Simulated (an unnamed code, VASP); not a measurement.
## Fe: VASP beside the unnamed code

INCAR

```
  PREC = Accurate
  ENCUT = 520
  EDIFF = 1E-8
  ISMEAR = -1
  SIGMA = 0.05
  LREAL = F
  LASPH = T
  NELM = 200
  ALGO = Normal
  ISIF = 2
  LWAVE = F
  LCHARG = F
  ISPIN = 2
  MAGMOM = 3
  LORBIT = 11
  LMAXMIX = 4
  GGA = PE
  LEFG = T
  NBANDS = 14
  GGA_COMPAT = F
```

The input KPOINTS:

```
regular mesh
0
Gamma
  16 16 16
```

Contents of POSCAR:

```
Fe
1.0
    0.0000000000      1.9417396906      1.9258030590
    1.4984397099      0.0000000000      1.9258030590
    1.4984397099      1.9417396906      0.0000000000
Fe
1
Direct
    0.0000000000      0.0000000000      0.0000000000
```

Input for the unnamed code:

```yaml
crystal:
  lattice:
    - [0.0, 1.9417396906, 1.925803059]
    - [1.4984397099, 0.0, 1.925803059]
    - [1.4984397099, 1.9417396906, 0.0]
  atoms:
    - { symbol: Fe, position: [0.0, 0.0, 0.0], spin: 3.0 }
magnetization:
  spin_polarized: true
kpoints:
  mp_grid: { grid: [16, 16, 16] }
scf:
  occupations: { method: fermi_dirac, width: 0.05 }
hamiltonian:
  xc: pbe
  pseudopotentials: { kind: all_electron, datasets: crystal }
output:
  forces: true
  stress: true
  eigenvalues: true
  efg: { contact_densities: true }
```

Change from the starting cell: zz strain of -2 %, crystal datasets.

Alike in both runs: task electric field gradients; functional PBE; k mesh 16 × 16 × 16; occupations fermi-dirac, width 0.05 eV; collinear spin.

```csv
,VASP,unnamed code
version,VASP 6.6.1,unnamed code
potentials or method,"VASP PAW PBE potentials, release 64 (Fe), cutoff 520 eV","all-electron PAW with datasets made for the crystal, scalar-relativistic"
```

```tsv
	VASP	unnamed code	unnamed code less VASP
pressure (GPa)	3.6	3.5	-0.13
traceless stress, the component that is largest in VASP (GPa)	-6.35	-6.53	-0.181
net moment per atom (μB)	2.19	2.16	-0.029
size of the moment on the site where the two differ most (μB)	2.19	2.21	+0.021
size of Vzz on the site where it differs most (V/Å²)	7.3	8.9	+1.60
```

Site moments also hang on the region over which each program counts them. The unnamed code ran all-electron here, and VASP with PAW potentials. The unnamed code's warnings: printed levels off.

Cost of the runs:

- unnamed code: 46 s of wall time on 1 thread of an Intel Xeon Platinum 8581C (Emerald Rapids), started by `dft run input.yaml --threads 1 --pin off --max-ram 3072MiB --backend cpu --events-out ev --progress --plain --runs-dir out`.

Each time is that of a single run on a shared host, so it is rough. A run may also have computed things that aren't shown. The unnamed code was a development build.
